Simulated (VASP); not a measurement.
Set up this calculation in VASP 6.6.1, as the native input.

- Task: single point
- Functional: PBE
- Dispersion: D3(BJ)
- Potentials or basis: VASP PAW PBE potentials, release 64 (W_sv, Se)
- Cutoff: 520 eV
- k mesh: 9 × 9 × 4
- Occupations: gaussian, width 0.05 eV
- Spin: no spin polarisation
- Dipole correction: no
- Further INCAR settings: ALGO = Normal; EDIFF = 1e-06; NBANDS = 20

The structure of WSe2 lies in POSCAR:

```
WSe2
1.0
    3.7216485352      0.0000000000      0.0000000000
   -1.8608242676      2.6551052283      0.0000000000
    0.0000000000      0.0000000000      6.5152257712
W Se
1 2
Direct
    0.0000000000      0.0000000000      0.0000000000
    0.3333333333      0.6666666667      0.2405528385
    0.3333333333      0.6666666667      0.7594471615
```

This cell differs from its parent crystal: strain +e along x and -e along y +0.1000, strain +e along z and -e/2 along x and y -0.0700.

These files were run (other wordings do the same):

INCAR

```
SYSTEM = WSe2
PREC     = Accurate       ! precision mode
ENCUT    = 520            ! plane-wave cutoff, eV
EDIFF    = 1E-6           ! SCF threshold, eV
ISMEAR   = 0              ! smearing method
SIGMA    = 0.05           ! smearing width, eV
LREAL    = .False.        ! projectors in reciprocal space
LASPH    = .True.         ! aspherical terms in the spheres
NELM     = 80             ! most SCF steps
ALGO     = Normal         ! electronic algorithm
ISIF     = 2              ! what is computed and relaxed
LWAVE    = .False.        ! write WAVECAR
LCHARG   = .True.         ! write CHGCAR
GGA      = PE             ! functional
IVDW     = 12             ! dispersion correction
LELF     = .True.         ! ELF
LVHAR    = .True.       
NBANDS   = 20             ! bands
```

KPOINTS

```
regular mesh
0
Gamma
  9 9 4
  0 0 0
```

Potentials or basis: VASP PAW PBE potentials, release 64 (W_sv, Se).

Launch:

```console
$ cat potpaw_PBE.64/W_sv/POTCAR potpaw_PBE.64/Se/POTCAR > POTCAR
$ mpirun -np 1 vasp_std > vasp.out
```

Results of the run:

```
Pressure                   : 6.4 GPa
Largest force              : 2.662 eV/Å
Band gap on the k mesh     : 0.37 eV (least direct gap 1.25 eV)
Dispersion energy per atom : -0.437 eV
```

Caveat: the cell differs from its parent crystal (strain +e along x and -e along y +0.1000, strain +e along z and -e/2 along x and y -0.0700); the stress differs along the axes, from -9 to 15 GPa; spin-orbit coupling is left out, which moves the levels of the heavy elements; forces of over 1 eV/Å act on the atoms, so gaps and moduli don't describe the material at rest.

It took 54 s on 1 thread of AMD EPYC 7R13 Processor (Zen 3), with other jobs on the host, peak memory 0.22 GiB.
